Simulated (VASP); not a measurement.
Input of a VASP 6.6.1 run:

The input INCAR:

```
ALGO     = Normal         # electronic algorithm
EDIFF    = 1E-6           # SCF threshold, eV
ENCUT    = 520            # plane-wave cutoff, eV
GGA      = PE             # functional
GGA_COMPAT= False        
ISIF     = 2              # what is computed and relaxed
ISMEAR   = 0              # smearing method
IVDW     = 12             # dispersion correction
LASPH    = True           # aspherical terms in the spheres
LCHARG   = False          # write CHGCAR
LREAL    = False          # projectors in reciprocal space
LWAVE    = False          # write WAVECAR
NBANDS   = 46             # bands
NELECT   = 53.0         
NELM     = 120            # most SCF steps
PREC     = Accurate       # precision mode
SIGMA    = 0.02           # smearing width, eV
```

The input KPOINTS:

```
k-points
0
Gamma
  3 3 3
```

POSCAR

```
HC16
1.0
    0.0000000000      3.5700000000      3.5700000000
    3.5700000000      0.0000000000      3.5700000000
    3.5700000000      3.5700000000      0.0000000000
C H
16 1
Direct
   -0.0066921569      0.0049176471      0.0049784314
    0.1219913165      0.1292812325      0.1265851541
   -0.0036371148      0.0149581232      0.5009429972
    0.1212425770      0.1290957983      0.6316190476
   -0.0049726891      0.5032387955      0.0034791317
    0.1211387955      0.6293228291      0.1229701681
   -0.0114995798      0.4924161064      0.4888194678
    0.1319021008      0.6357656863      0.6376816527
    0.4951201681      0.0049523810      0.0005137255
    0.6195075630      0.1292268908      0.1258501401
    0.4938661064      0.0059843137      0.4993859944
    0.6183837535      0.1305717087      0.6269806723
    0.4951056022      0.5023635854     -0.0001644258
    0.6194117647      0.6311148459      0.1213470588
    0.4952112045      0.5031969188      0.4947602241
    0.6094373950      0.6279948179      0.6254334734
    0.9081112045      0.7165862745      0.5628700280
```

Potentials or basis: VASP PAW PBE potentials, release 64 (C, H).

The run is started by

```bash
$ cat potpaw_PBE.64/C/POTCAR potpaw_PBE.64/H/POTCAR > POTCAR
$ mpirun -np 1 vasp_std > vasp.out
```

**Question.** Predict the largest force.

**Answer.** 3.097 eV/Å.

**Question.** Predict the dispersion energy per atom.

**Answer.** -0.190 eV.

Forces on the atoms (eV/Å):
```
C   -0.149  0.224  0.330
C    0.188 -0.277 -0.572
C   -0.030 -0.402  0.078
C    0.392 -0.174  0.410
C   -0.265 -0.321  0.131
C    0.315  0.264 -0.129
C   -2.749  0.480 -0.941
C   -0.476  2.749  0.936
C   -0.255  0.109  0.133
C   -0.111  0.258 -0.136
C    0.396  0.074 -0.318
C   -0.080 -0.393  0.317
C    0.283 -0.187  0.573
C   -0.228  0.151 -0.332
C    0.180 -0.393 -0.411
C    0.400  0.030 -0.078
H    2.189 -2.191  0.007
```

Caveat: the k points lie up to 0.51 Å⁻¹ apart; the cell carries a net charge on a neutralising background, which shifts energy and pressure.

The PBE+D3(BJ) single point behind this (17 atoms in its input) took 48 s of wall time on one MPI rank of Intel Xeon Platinum 8559C (Emerald Rapids). The host was shared with other jobs.
